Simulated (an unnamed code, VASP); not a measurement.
## GaSb: VASP beside the unnamed code

INCAR

```
SYSTEM = GaSb
PREC     = Accurate       ! precision mode
ENCUT    = 520            ! plane-wave cutoff, eV
EDIFF    = 1E-7           ! SCF threshold, eV
ISMEAR   = 0              ! smearing method
SIGMA    = 0.15           ! smearing width, eV
LREAL    = .FALSE.        ! projectors in reciprocal space
LASPH    = .TRUE.         ! aspherical terms in the spheres
NELM     = 60             ! most SCF steps
ALGO     = Normal         ! electronic algorithm
ISIF     = 2              ! what is computed and relaxed
LWAVE    = .FALSE.        ! write WAVECAR
LCHARG   = .FALSE.        ! write CHGCAR
GGA      = CA             ! functional
NBANDS   = 16             ! bands
```

File KPOINTS:

```
Automatic mesh
0
G
  16 16 16
  0 0 0
```

Contents of POSCAR:

```
GaSb
1.0
   -1.5798564728      2.3113615413      3.0144395094
    1.5798564728     -2.3113615413      3.0144395094
    1.5798564728      2.3113615413     -3.0144395094
Ga Sb
1 1
Direct
    0.0000000000      0.0000000000      0.0000000000
    0.5000000000      0.5000000000      0.0000000000
```

Input for the unnamed code:

```yaml
crystal:
  lattice:
    - [-1.5798564728, 2.3113615413, 3.0144395094]
    - [1.5798564728, -2.3113615413, 3.0144395094]
    - [1.5798564728, 2.3113615413, -3.0144395094]
  atoms:
    - { symbol: Ga, position: [0.0, 0.0, 0.0] }
    - { symbol: Sb, position: [0.5, 0.5, 0.0] }
basis:
  ecutwfc: 420
kpoints:
  mp_grid: { grid: [16, 16, 16] }
hamiltonian:
  xc: lda
  pseudopotentials: { kind: paw, paw: { folder: soft_1 } }
scf:
  occupations: { method: gaussian, width: 0.15 }
output:
  forces: true
  stress: true
  eigenvalues: true
```

Change from the starting cell: strain +e along x and -e along y +0.0400, strain +e along z and -e/2 along x and y +0.0750.

Alike in both runs: task single point; functional LDA; k mesh 16 × 16 × 16; occupations gaussian, width 0.15 eV; no spin polarisation.

```csv
,VASP,unnamed code
version,VASP 6.6.1,unnamed code
potentials or method,"VASP PAW LDA potentials, release 64 (Ga_d, Sb)","scalar-relativistic, plane waves, PAW"
plane-wave cutoff (eV),520,420
valence electrons in the cell,18,28
```

The unnamed code gave:

| Quantity | Value |
| --- | --- |
| gap on the k mesh at the Fermi level (eV) | none |
| pressure (GPa) | 2.4 |
| traceless stress, the component that is largest in VASP (GPa) | -9.76 |

**Question.** Which values does VASP return?

**Answer.** gap on the k mesh at the Fermi level (eV): none; pressure (GPa): 2.6; traceless stress, the component that is largest in VASP (GPa): -9.92.

The unnamed code warns that its potentials were made for another functional, while VASP's fit it. LDA's correlation is that of Perdew and Zunger in VASP and of Perdew and Wang (1992) in the unnamed code. A gap of «none» marks a metal or a gap that the smearing closes. VASP's potentials hold 18 valence electrons a cell and the unnamed code's 28, so a difference there can come from the potentials and not from the codes.

Neither program's run includes spin-orbit coupling.

Time and hardware:

|  | VASP | unnamed code |
| --- | --- | --- |
| wall time | not given | 25 s |
| run on | 1 core | 2 threads |
| processor | Intel Xeon Platinum 8488C (Sapphire Rapids) | Arm Neoverse N1 |
| launch command | `mpirun -np 1 vasp_std > vasp.out` | `dft run input.yaml --threads 2 --pin off --max-ram 4096MiB --backend cpu --events-out ev --progress --plain --runs-dir out` |

Each run was timed once on a shared host, so it is rough. A run may also have computed things that aren't shown. The unnamed code was a development build. These times show the scale of the cost.
